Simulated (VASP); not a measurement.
# KCl (P1) in VASP: single point with PBE

Aim: the single point of KCl with PBE.

All numbers are computed with VASP 6.6.1; they aren't measurements. Logs are shortened: lines on timing, memory, paths and dates and some standing lists are left out, and cuts for length are marked.

### Step 1. The cell of the first run

The typed cell holds 16 atoms: a = 7.542 Å, b = 7.542 Å, c = 7.542 Å, α = 90.00°, β = 90.00°, γ = 90.00°.

### Step 2. Single point, PBE

File INCAR:

```
SYSTEM = KCl
PREC     = Accurate       ! precision mode
ENCUT    = 520            ! plane-wave cutoff, eV
EDIFF    = 1E-7           ! SCF threshold, eV
ISMEAR   = -1             ! smearing method
SIGMA    = 0.026          ! smearing width, eV
LREAL    = Auto         
LASPH    = .True.         ! aspherical terms in the spheres
NELM     = 100            ! most SCF steps
ALGO     = Normal         ! electronic algorithm
ISIF     = 2              ! what is computed and relaxed
LWAVE    = .False.        ! write WAVECAR
LCHARG   = .True.         ! write CHGCAR
GGA      = PE             ! functional
LELF     = .True.         ! ELF
LVHAR    = .True.       
NBANDS   = 78             ! bands
```

File KPOINTS:

```
Automatic mesh
0
Gamma
  2 2 2
  0 0 0
```

File POSCAR:

```
KCl
1.0
    7.5416171863      0.0000000000      0.0000000000
    0.0000000000      7.5416171863      0.0000000000
    0.0000000000      0.0000000000      7.5416171863
K Cl
8 8
Direct
   -0.0054305329      0.0022891642     -0.0028735216
   -0.0016565413      0.0085915260      0.5011146690
    0.0019799467      0.5078679951     -0.0012122068
    0.0040580156      0.4955902571      0.5012804159
    0.4995355647     -0.0101905199     -0.0030811694
    0.4991662805     -0.0065607944      0.4994187463
    0.5098126708      0.4920359796     -0.0039397386
    0.4999837444      0.5006401023      0.5002864647
    0.2429882020      0.2532019264      0.2582479264
    0.2457114905      0.2508374468      0.7491454234
    0.2537909248      0.7503397296      0.2490097221
    0.2451995314      0.7507587378      0.7543785185
    0.7483455949      0.2478684550      0.2487774112
    0.7498548203      0.2544695591      0.7496564544
    0.7548142341      0.7426706848      0.2537763390
    0.7510797565      0.7605919073      0.7469413868
```

Potentials or basis: VASP PAW PBE potentials, release 64 (K_sv, Cl).

The run is started by

```sh
cat potpaw_PBE.64/K_sv/POTCAR potpaw_PBE.64/Cl/POTCAR > POTCAR
mpirun -np 1 vasp_std > vasp.out
```

OUTCAR:

```text
SYSTEM = KCl
   PREC = Accurate
   ENCUT = 520
   EDIFF = 1E-7
   ISMEAR = -1
   LREAL = Auto
   LASPH = .True.
   NELM = 100
   ISIF = 2
   GGA = PE

 ion  position               nearest neighbor table
   1  0.995  0.002  0.997-  16 3.20  13 3.24   3 3.73   5 3.73   2 3.74   2 3.80   5 3.81
   2  0.998  0.009  0.501-   9 3.19  10 3.21  16 3.23  13 3.23  14 3.23   4 3.67   1 3.74   6 3.77
                             6 3.78   1 3.80
   3  0.002  0.508  0.999-  12 3.18  15 3.21   7 3.71   1 3.73   4 3.75   4 3.79
   4  0.004  0.496  0.501-   9 3.15  10 3.20  15 3.24   2 3.67   8 3.74   3 3.75   3 3.79   8 3.80

   5  0.500  0.990  0.997-  16 3.18  12 3.21  11 3.21   1 3.73   6 3.75   7 3.75   7 3.79   6 3.79
                             1 3.81
   6  0.499  0.993  0.499-  16 3.19  11 3.22   8 3.72   5 3.75   2 3.77   2 3.78   5 3.79
   7  0.510  0.492  0.996-  14 3.15  13 3.20   3 3.71   8 3.74   5 3.75   5 3.79   8 3.80
   8  0.500  0.501  0.500-  15 3.24   6 3.72   7 3.74   4 3.74   4 3.80   7 3.80
   9  0.243  0.253  0.258-   4 3.15   2 3.19
  10  0.246  0.251  0.749-   4 3.20   2 3.21
  11  0.254  0.750  0.249-   5 3.21   6 3.22
  12  0.245  0.751  0.754-   3 3.18   5 3.21
  13  0.748  0.248  0.249-   7 3.20   2 3.23   1 3.24
  14  0.750  0.254  0.750-   7 3.15   2 3.23
  15  0.755  0.743  0.254-   3 3.21   8 3.24   4 3.24
  16  0.751  0.761  0.747-   5 3.18   6 3.19   1 3.20   2 3.23

  LATTYP: Found a simple cubic cell.
 ALAT       =     7.5416171863

  Lattice vectors:

 A1 = (   7.5416171863,   0.0000000000,   0.0000000000)
 A2 = (   0.0000000000,   7.5416171863,   0.0000000000)
 A3 = (   0.0000000000,   0.0000000000,   7.5416171863)

Analysis of symmetry for initial positions (statically):
=====================================================================
 Subroutine PRICEL returns:
 Original cell was already a primitive cell.

 Routine SETGRP: Setting up the symmetry group for a
 simple cubic supercell.

 Subroutine GETGRP returns: Found  1 space group operations
 (whereof  1 operations were pure point group operations)
 out of a pool of 48 trial point group operations.

The static configuration has the point symmetry C_1 .

Analysis of symmetry for dynamics (positions and initial velocities):
=====================================================================
 Subroutine PRICEL returns:
 Original cell was already a primitive cell.

[... 121 lines left out ...]
   NSW    =      0    number of steps for IOM
   IBRION =     -1    ionic relax: 0-MD 1-quasi-New 2-CG
   NFREE  =      0    steps in history (QN), initial steepest desc. (CG)
   ISIF   =      2    stress and relaxation
   ISYM   =      2    0-nonsym 1-usesym 2-fastsym
   POTIM  = 0.5000    time-step for ionic-motion
   TEBEG  =    0.0;   TEEND  =   0.0 temperature during run
   PSTRESS=    0.0 pullay stress
   NELECT =     128.0000    total number of electrons
   NUPDOWN=      -1.0000    fix difference up-down
   EMIN   =  10.00;   EMAX   =-10.00  energy-range for DOS
   EFERMI =   0.00;   METHOD = LEGACY
   ISMEAR =    -1;   SIGMA  =   0.03  broadening in eV -4-tet -1-fermi 0-gaus
   EFERMI_NEDOS =   21; number of points for ismear=-14 and -15
   IALGO  =     38    algorithm
   IMIX   =      4    mixing-type and parameters
     AMIX     =   0.40;   BMIX     =  1.00
     AMIX_MAG =   1.60;   BMIX_MAG =  1.00
  volume/ion in A,a.u.               =      26.81       180.91
  Fermi-wavevector in a.u.,A,eV,Ry     =   1.093991  2.067343 16.283669  1.196816
  Thomas-Fermi vector in A             =   2.230287
   LORBIT       =      0    0 simple, 1 ext, 2 COOP (PROOUT), +10 PAW based schemes
   GGA     = PE    functional components
   LHFCALC =     F    Hartree Fock is set to
   AEXX    =    0.0000 exact exchange contribution
   IVDW    =     0    specifies the selected vdW correction
   LEPSILON=     F    determine dielectric tensor
   LRPA    =     F    only Hartree local field effects (RPA)
 non-spin polarized calculation
  energy-cutoff  :      520.00
  volume of cell :      428.94
 maximum number of plane-waves:     11576
   NGX = 29   NGY = 29   NGZ = 29

 number of electron     128.0000005 magnetization

 Free energy of the ion-electron system (eV)
  ---------------------------------------------------
  ext. energy  EPLUGINS =         0.00000000
  ---------------------------------------------------
  free energy    TOTEN  =       -53.09610674 eV

  energy without entropy =      -53.09610674  energy(sigma->0) =      -53.09610674

 E-fermi :   0.0592     XC(G=0):  -8.3046

 val. band max:       -0.5493034790   @ k =   0.0000   0.0000   0.0000
 cond. band min:       4.4681877843   @ k =   0.0000   0.0000   0.0000
 fundamental gap:      5.0174912633
 Fermi energy:         0.0592108232

 k-point     1 :       0.0000    0.0000    0.0000
  band No.  band energies     occupation
      1     -28.5643      2.00000
      2     -28.5412      2.00000
      3     -28.5225      2.00000
      4     -28.4997      2.00000
      5     -28.4971      2.00000
      6     -28.4723      2.00000
[... 621 lines left out ...]
     75       7.8009      0.00000
     76       7.8066      0.00000
 [bands above 76 left out]

------------------------ aborting loop because EDIFF is reached ----------------------------------------

  FORCE on cell =-STRESS in cart. coord.  units (eV):
  Direction    XX          YY          ZZ          XY          YZ          ZX
  --------------------------------------------------------------------------------------
  -------------------------------------------------------------------------------------
  Total        3.1829739      3.1871998      3.1963391     -0.0398709      0.0293997     -0.0502310
  in kB       11.8891338     11.9049184     11.9390559     -0.1489269      0.1098145     -0.1876244
  external PRESSURE =      11.9110360 kB  Pullay stress =       0.0000000 kB

 VOLUME and BASIS-vectors are now :
 -----------------------------------------------------------------------------
  energy-cutoff  :      520.00
  volume of cell :      428.94
      direct lattice vectors                 reciprocal lattice vectors
     7.541617186  0.000000000  0.000000000     0.132597555  0.000000000  0.000000000
     0.000000000  7.541617186  0.000000000     0.000000000  0.132597555  0.000000000
     0.000000000  0.000000000  7.541617186     0.000000000  0.000000000  0.132597555

 POSITION                                       TOTAL-FORCE (eV/Angst)
 -----------------------------------------------------------------------------------
      7.50066      0.01726      7.51995         0.062995      0.035165      0.074423
      7.52912      0.06479      3.77922         0.016786     -0.111217     -0.041741
      0.01493      3.83015      7.53248         0.033051     -0.066869      0.045542
      0.03060      3.73755      3.78046        -0.044473      0.106659     -0.018073
      3.76731      7.46476      7.51838        -0.041427      0.089433      0.064367
      3.76452      7.49214      3.76643        -0.026458      0.082131     -0.031051
[... 8 lines left out ...]
      5.69252      5.60094      1.91388        -0.033649      0.065661     -0.065936
      5.66436      5.73609      5.63315        -0.046145     -0.117527      0.048044
 -----------------------------------------------------------------------------------
    total drift:                               -0.001309     -0.003442     -0.000540

  FREE ENERGIE OF THE ION-ELECTRON SYSTEM (eV)
  ---------------------------------------------------
  free  energy   TOTEN  =       -53.0961067418 eV

  energy  without entropy=      -53.0961067417  energy(sigma->0) =      -53.09610674
```

stdout:

```text
POSCAR found type information on POSCAR K Cl
 POSCAR found :  2 types and      16 ions
 scaLAPACK will be used
 LDA part: xc-table for (Slater+PW92), standard interpolation
 POSCAR, INCAR and KPOINTS ok, starting setup
 FFT: planning ... GRIDC
 FFT: planning ... GRID_SOFT
 FFT: planning ... GRID
 WAVECAR not read
 entering main loop
```

Wall time 4.3 min (1 thread of Intel Xeon Platinum 8559C (Emerald Rapids), shared host); peak memory 0.48 GiB.

What came out:

```yaml
Free_energy: -53.0961 eV
Pressure: 1.2 GPa
Largest_force: 0.184 eV/Å
Band_gap_on_the_k_mesh: 5.02 eV
```

Forces on the atoms (eV/Å):
```
K    0.063  0.035  0.074
K    0.017 -0.111 -0.042
K    0.033 -0.067  0.046
K   -0.044  0.107 -0.018
K   -0.041  0.089  0.064
K   -0.026  0.082 -0.031
K   -0.120  0.039  0.066
K   -0.003 -0.024 -0.025
Cl   0.107 -0.044 -0.143
Cl   0.095 -0.022  0.091
Cl   0.002  0.016  0.023
Cl   0.079 -0.013 -0.070
Cl  -0.049 -0.042 -0.004
Cl  -0.032  0.006 -0.013
Cl  -0.034  0.066 -0.066
Cl  -0.046 -0.118  0.048
```

Levels at points of the mesh, in eV from the valence-band top:
| k point | band 61 | band 62 | band 63 | band 64 | band 65 | band 66 | band 67 | band 68 |
| --- | --- | --- | --- | --- | --- | --- | --- | --- |
| (0.00, 0.00, 0.00) | -0.19 | -0.01 | 0.00 | 0.00 | 5.02 | 6.21 | 6.22 | 6.22 |
| (0.50, 0.00, 0.00) | -0.16 | -0.14 | -0.10 | -0.09 | 6.25 | 6.29 | 7.00 | 7.04 |
| (0.00, 0.50, 0.00) | -0.14 | -0.13 | -0.12 | -0.10 | 6.27 | 6.27 | 7.01 | 7.02 |
| (0.00, 0.00, 0.50) | -0.17 | -0.16 | -0.09 | -0.09 | 6.26 | 6.29 | 7.00 | 7.05 |
| (0.50, 0.50, 0.00) | -0.22 | -0.21 | -0.16 | -0.14 | 6.86 | 6.87 | 6.93 | 6.95 |
| (0.00, 0.50, 0.50) | -0.23 | -0.21 | -0.15 | -0.14 | 6.87 | 6.88 | 6.92 | 6.93 |
| (0.50, 0.00, 0.50) | -0.24 | -0.19 | -0.17 | -0.12 | 6.84 | 6.89 | 6.92 | 6.96 |
| (0.50, 0.50, 0.50) | -0.81 | -0.80 | -0.78 | -0.77 | 7.72 | 7.78 | 7.81 | 7.84 |

Caveat: the atoms stand as in a frame of molecular dynamics.
